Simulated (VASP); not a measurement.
# ZnCd5S6 (P3m1) in VASP: further runs

ZnCd5S6 is run at these levels: PBE; tasks: single point.

Program: VASP 6.6.1. These are calculated values, not measurements. Logs are shortened: lines on timing, memory, paths and dates and some standing lists are left out, and cuts for length are marked.

### Step 1. The cell of the first run

The structure is trigonal, space group P3m1 (No. 156). Conventional cell: a = 4.129 Å, b = 4.129 Å, c = 20.336 Å, α = 90.00°, β = 90.00°, γ = 120.00°. Zn (site symmetry 3m) has 4 S at 2.35 to 2.47 Å within 3.1 Å. Cd (site symmetry 3m) has 4 S at 2.55 to 2.56 Å within 3.4 Å. Within 3.4 Å of Cd (site symmetry 3m) lie 4 S at 2.55 to 2.57 Å. Within 3.4 Å of Cd (site symmetry 3m) lie 4 S at 2.55 to 2.56 Å. Cd (site symmetry 3m) has 4 S at 2.55 to 2.56 Å within 3.4 Å. Cd (site symmetry 3m) has 4 S at 2.55 to 2.56 Å within 3.4 Å. Within 3.4 Å of S (site symmetry 3m) lie 4 Cd at 2.55 to 2.56 Å. S (site symmetry 3m) has 3 Zn at 2.47 Å and 1 Cd at 2.57 Å within 3.3 Å.

### Step 2. Single point, PBE

File INCAR:

```
  ALGO = Normal
  EDIFF = 1E-6
  ENCUT = 500
  GGA = PE
  GGA_COMPAT = False
  ISIF = 2
  ISMEAR = 0
  LASPH = True
  LCHARG = False
  LREAL = False
  LWAVE = False
  NBANDS = 66
  NELM = 120
  PREC = Accurate
  SIGMA = 0.1
```

File KPOINTS:

```
k-points
0
Gamma
  6 6 1
```

File POSCAR:

```
ZnCd5S6
1.0
    4.1291501000      0.0000000000      0.0000000000
   -2.0645750000      3.5759489000      0.0000000000
    0.0000000000      0.0000000000     20.3362000000
Zn Cd S
1 5 6
Direct
    0.3333333000      0.6666667000      0.6665370000
    0.0000000000      0.0000000000      0.9958380000
    0.6666667000      0.3333333000      0.8253410000
    0.0000000000      0.0000000000      0.5068730000
    0.6666667000      0.3333333000      0.3365020000
    0.3333333000      0.6666667000      0.1661680000
    0.0000000000      0.0000000000      0.8701600000
    0.6666667000      0.3333333000      0.6991720000
    0.3333333000      0.6666667000      0.5509400000
    0.0000000000      0.0000000000      0.3811640000
    0.6666667000      0.3333333000      0.2108230000
    0.3333333000      0.6666667000      0.0404810000
```

Potentials or basis: VASP PAW PBE potentials, release 64 (Zn, Cd, S).

On the command line:

```bash
cat potpaw_PBE.64/Zn/POTCAR potpaw_PBE.64/Cd/POTCAR potpaw_PBE.64/S/POTCAR > POTCAR
mpirun -np 1 vasp_std > vasp.out
```

OUTCAR:

```text
EDIFF = 1E-6
   ENCUT = 500
   GGA = PE
   ISIF = 2
   ISMEAR = 0
   LASPH = True
   LREAL = False
   NELM = 120
   PREC = Accurate

 ion  position               nearest neighbor table
   1  0.333  0.667  0.667-   9 2.35   8 2.47   8 2.47   8 2.47
   2  0.000  0.000  0.996-  12 2.55  12 2.55  12 2.55   7 2.56
   3  0.667  0.333  0.825-   7 2.55   7 2.55   7 2.55   8 2.57
   4  0.000  0.000  0.507-   9 2.55   9 2.55   9 2.55  10 2.56
   5  0.667  0.333  0.337-  10 2.55  10 2.55  10 2.55  11 2.56
   6  0.333  0.667  0.166-  11 2.55  11 2.55  11 2.55  12 2.56
   7  0.000  0.000  0.870-   3 2.55   3 2.55   3 2.55   2 2.56
   8  0.667  0.333  0.699-   1 2.47   1 2.47   1 2.47   3 2.57
   9  0.333  0.667  0.551-   1 2.35   4 2.55   4 2.55   4 2.55
  10  0.000  0.000  0.381-   5 2.55   5 2.55   5 2.55   4 2.56
  11  0.667  0.333  0.211-   6 2.55   6 2.55   6 2.55   5 2.56
  12  0.333  0.667  0.040-   2 2.55   2 2.55   2 2.55   6 2.56

  LATTYP: Found a hexagonal cell.
 ALAT       =     4.1291501000
 C/A-ratio  =     4.9250328778

  Lattice vectors:

 A1 = (   4.1291501000,   0.0000000000,   0.0000000000)
 A2 = (  -2.0645750000,   3.5759489000,   0.0000000000)
 A3 = (   0.0000000000,   0.0000000000,  20.3362000000)

Analysis of symmetry for initial positions (statically):
=====================================================================
 Subroutine PRICEL returns:
 Original cell was already a primitive cell.

 Routine SETGRP: Setting up the symmetry group for a
 hexagonal supercell.

 Subroutine GETGRP returns: Found  6 space group operations
 (whereof  6 operations were pure point group operations)
 out of a pool of 24 trial point group operations.

The static configuration has the point symmetry C_3v.

Analysis of symmetry for dynamics (positions and initial velocities):
=====================================================================
 Subroutine PRICEL returns:
 Original cell was already a primitive cell.

 Routine SETGRP: Setting up the symmetry group for a
 hexagonal supercell.

 Subroutine GETGRP returns: Found  6 space group operations
 (whereof  6 operations were pure point group operations)
 out of a pool of 24 trial point group operations.

The dynamic configuration has the point symmetry C_3v.

 Subroutine INISYM returns: Found  6 space group operations
 (whereof  6 operations are pure point group operations),
 and found     1 'primitive' translations

----------------------------------------------------------------------------------------

                                     Primitive cell

  volume of cell :     300.2768

  direct lattice vectors                    reciprocal lattice vectors
     4.129150100  0.000000000  0.000000000     0.242180588  0.139823024  0.000000000
    -2.064575000  3.575948900  0.000000000     0.000000000  0.279646054  0.000000000
     0.000000000  0.000000000 20.336200000     0.000000000  0.000000000  0.049173395

  length of vectors
     4.129150100  4.129150090 20.336200000     0.279646054  0.279646054  0.049173395

  position of ions in fractional coordinates (direct lattice)
     0.333333300  0.666666700  0.666537000
     0.000000000  0.000000000  0.995838000
     0.666666700  0.333333300  0.825341000
     0.000000000  0.000000000  0.506873000
     0.666666700  0.333333300  0.336502000
     0.333333300  0.666666700  0.166168000
     0.000000000  0.000000000  0.870160000
     0.666666700  0.333333300  0.699172000
     0.333333300  0.666666700  0.550940000
     0.000000000  0.000000000  0.381164000
     0.666666700  0.333333300  0.210823000
     0.333333300  0.666666700  0.040481000

  ion indices of the primitive-cell ions
   primitive index   ion index
                 1           1
                 2           2
                 3           3
                 4           4
                 5           5
                 6           6
                 7           7
                 8           8
                 9           9
                10          10
                11          11
                12          12

----------------------------------------------------------------------------------------

 KPOINTS: k-points

Automatic generation of k-mesh.
 Grid dimensions read from file:
 generate k-points for:    6    6    1

 Generating k-lattice:

  Cartesian coordinates                     Fractional coordinates (reciprocal lattice)
     0.040363431  0.023303837  0.000000000     0.166666667  0.000000000  0.000000000
     0.000000000  0.046607676  0.000000000     0.000000000  0.166666667  0.000000000
     0.000000000  0.000000000  0.049173395     0.000000000  0.000000000  1.000000000

  Length of vectors
     0.046607676  0.046607676  0.049173395

  Shift w.r.t. Gamma in fractional coordinates (k-lattice)
     0.000000000  0.000000000  0.000000000

 Subroutine IBZKPT returns following result:
 ===========================================

 Found      7 irreducible k-points:

 Following reciprocal coordinates:
            Coordinates               Weight
  0.000000  0.000000  0.000000      1.000000
  0.166667  0.000000  0.000000      6.000000
  0.333333  0.000000  0.000000      6.000000
  0.500000  0.000000  0.000000      3.000000
  0.166667  0.166667  0.000000      6.000000
  0.333333  0.166667  0.000000     12.000000
  0.333333  0.333333  0.000000      2.000000
   k-points           NKPTS =      7   k-points in BZ     NKDIM =      7   number of bands    NBANDS=     66
   number of dos      NEDOS =    301   number of ions     NIONS =     12
   total plane-waves  NPLWV = 135000
   dimension x,y,z NGX =    30 NGY =   30 NGZ =  150
   dimension x,y,z NGXF=    60 NGYF=   60 NGZF=  300
   ions per type =               1   5   6
   NGX,Y,Z   is equivalent  to a cutoff of  12.08, 12.08, 12.26 a.u.
   NGXF,Y,Z  is equivalent  to a cutoff of  24.16, 24.16, 24.52 a.u.
 SYSTEM =  unknown system
   PREC   = accura    normal or accurate (medium, high low for compatibility)
   ISTART =      0    job   : 0-new  1-cont  2-samecut
   ICHARG =      2    charge: 1-file 2-atom 10-const
   ISPIN  =      1    spin polarized calculation?
   LNONCOLLINEAR =      F non collinear calculations
   LSORBIT =      F    spin-orbit coupling
   LASPH  =      T    aspherical Exc in radial PAW
   ENCUT  =  500.0 eV  36.75 Ry    6.06 a.u.   7.53  7.53 37.08*2*pi/ulx,y,z
   NELM   =    120;   NELMIN=  2; NELMDL= -5     # of ELM steps
   EDIFF  = 0.1E-05   stopping-criterion for ELM
   LREAL  =      F    real-space projection
   EDIFFG = 0.1E-04   stopping-criterion for IOM
   NSW    =      0    number of steps for IOM
   IBRION =     -1    ionic relax: 0-MD 1-quasi-New 2-CG
   NFREE  =      0    steps in history (QN), initial steepest desc. (CG)
   ISIF   =      2    stress and relaxation
   ISYM   =      2    0-nonsym 1-usesym 2-fastsym
   POTIM  = 0.5000    time-step for ionic-motion
   TEBEG  =    0.0;   TEEND  =   0.0 temperature during run
   PSTRESS=    0.0 pullay stress
   NELECT =     108.0000    total number of electrons
   NUPDOWN=      -1.0000    fix difference up-down
   EMIN   =  10.00;   EMAX   =-10.00  energy-range for DOS
   EFERMI =   0.00;   METHOD = LEGACY
   ISMEAR =     0;   SIGMA  =   0.10  broadening in eV -4-tet -1-fermi 0-gaus
   EFERMI_NEDOS =   21; number of points for ismear=-14 and -15
   IALGO  =     38    algorithm
   IMIX   =      4    mixing-type and parameters
     AMIX     =   0.40;   BMIX     =  1.00
     AMIX_MAG =   1.60;   BMIX_MAG =  1.00
  volume/ion in A,a.u.               =      25.02       168.86
  Fermi-wavevector in a.u.,A,eV,Ry     =   1.164239  2.200093 18.442051  1.355453
  Thomas-Fermi vector in A             =   2.300779
   LORBIT       =      0    0 simple, 1 ext, 2 COOP (PROOUT), +10 PAW based schemes
   GGA     = PE    functional components
   LHFCALC =     F    Hartree Fock is set to
   AEXX    =    0.0000 exact exchange contribution
   IVDW    =     0    specifies the selected vdW correction
   LEPSILON=     F    determine dielectric tensor
   LRPA    =     F    only Hartree local field effects (RPA)
 non-spin polarized calculation
 Gauss-broadening in eV      SIGMA  =   0.10
  energy-cutoff  :      500.00
  volume of cell :      300.28
 maximum number of plane-waves:      7669
   NGX = 15   NGY = 15   NGZ = 75

 number of electron     107.9999977 magnetization

 Free energy of the ion-electron system (eV)
  ---------------------------------------------------
  ext. energy  EPLUGINS =         0.00000000
  ---------------------------------------------------
  free energy    TOTEN  =       -37.36948636 eV

  energy without entropy =      -37.36948636  energy(sigma->0) =      -37.36948636

 E-fermi :   1.5888     XC(G=0):  -9.0197

 val. band max:        1.0955050170   @ k =   0.0000   0.0000   0.0000
 cond. band min:       2.1864973547   @ k =   0.0000   0.0000   0.0000
 fundamental gap:      1.0909923377
 Fermi energy:         1.5887547638

 k-point     1 :       0.0000    0.0000    0.0000
  band No.  band energies     occupation
      1     -11.2220      2.00000
      2     -11.0453      2.00000
      3     -10.9931      2.00000
      4     -10.8249      2.00000
      5     -10.7848      2.00000
      6     -10.6816      2.00000
[... 58 lines left out ...]
     65       7.5063      0.00000
     66       7.5961      0.00000

 k-point     2 :       0.1667    0.0000    0.0000
  band No.  band energies     occupation
      1     -11.1179      2.00000
      2     -10.9602      2.00000
      3     -10.9124      2.00000
      4     -10.7680      2.00000
      5     -10.7292      2.00000
      6     -10.6365      2.00000
[... 334 lines left out ...]
     65       7.1565      0.00000
     66       7.3074      0.00000

 k-point     7 :       0.3333    0.3333    0.0000
  band No.  band energies     occupation
      1     -10.6921      2.00000
      2     -10.6189      2.00000
      3     -10.6081      2.00000
      4     -10.5962      2.00000
      5     -10.5835      2.00000
      6     -10.5068      2.00000
[... 58 lines left out ...]
     65       6.8882      0.00000
     66       7.1302      0.00000

------------------------ aborting loop because EDIFF is reached ----------------------------------------

  FORCE on cell =-STRESS in cart. coord.  units (eV):
  Direction    XX          YY          ZZ          XY          YZ          ZX
  --------------------------------------------------------------------------------------
  -------------------------------------------------------------------------------------
  Total        0.5187470      0.5187471      0.5025659      0.0000000      0.0000000      0.0000000
  in kB        2.7678620      2.7678621      2.6815250      0.0000000      0.0000000      0.0000000
  external PRESSURE =       2.7390830 kB  Pullay stress =       0.0000000 kB

 VOLUME and BASIS-vectors are now :
 -----------------------------------------------------------------------------
  energy-cutoff  :      500.00
  volume of cell :      300.28
      direct lattice vectors                 reciprocal lattice vectors
     4.129150100  0.000000000  0.000000000     0.242180588  0.139823024  0.000000000
    -2.064575000  3.575948900  0.000000000     0.000000000  0.279646054  0.000000000
     0.000000000  0.000000000 20.336200000     0.000000000  0.000000000  0.049173395

 POSITION                                       TOTAL-FORCE (eV/Angst)
 -----------------------------------------------------------------------------------
     -0.00000      2.38397     13.55483         0.000000      0.000000      0.008266
      0.00000      0.00000     20.25156         0.000000     -0.000000     -0.000080
      2.06458      1.19198     16.78430        -0.000000     -0.000000     -0.003855
      0.00000      0.00000     10.30787         0.000000     -0.000000      0.000666
      2.06458      1.19198      6.84317         0.000000     -0.000000      0.000327
     -0.00000      2.38397      3.37923         0.000000     -0.000000     -0.000612
      0.00000      0.00000     17.69575        -0.000000     -0.000000     -0.000874
      2.06458      1.19198     14.21850        -0.000000      0.000000     -0.022706
     -0.00000      2.38397     11.20403        -0.000000      0.000000      0.017841
      0.00000      0.00000      7.75143         0.000000     -0.000000      0.000908
      2.06458      1.19198      4.28734        -0.000000      0.000000     -0.000189
     -0.00000      2.38397      0.82323         0.000000     -0.000000      0.000308
 -----------------------------------------------------------------------------------
    total drift:                               -0.000025      0.000016     -0.002189

  FREE ENERGIE OF THE ION-ELECTRON SYSTEM (eV)
  ---------------------------------------------------
  free  energy   TOTEN  =       -37.3694863585 eV

  energy  without entropy=      -37.3694863585  energy(sigma->0) =      -37.36948636
```

Wall time 3.2 min (1 thread of Intel Xeon (Emerald Rapids), shared host); peak memory 0.39 GiB.

What came out:

```yaml
Free_energy: -37.3695 eV
Pressure: 0.3 GPa
Largest_force: 0.023 eV/Å
Band_gap_on_the_k_mesh: 1.09 eV
```

Forces in eV/Å, atoms in the order of the input:
```
Zn   0.000  0.000  0.008
Cd   0.000  0.000  0.000
Cd   0.000  0.000 -0.004
Cd   0.000  0.000  0.001
Cd   0.000  0.000  0.000
Cd   0.000  0.000 -0.001
S    0.000  0.000 -0.001
S    0.000  0.000 -0.023
S    0.000  0.000  0.018
S    0.000  0.000  0.001
S    0.000  0.000  0.000
S    0.000  0.000  0.000
```

[end of part 1 of 2]
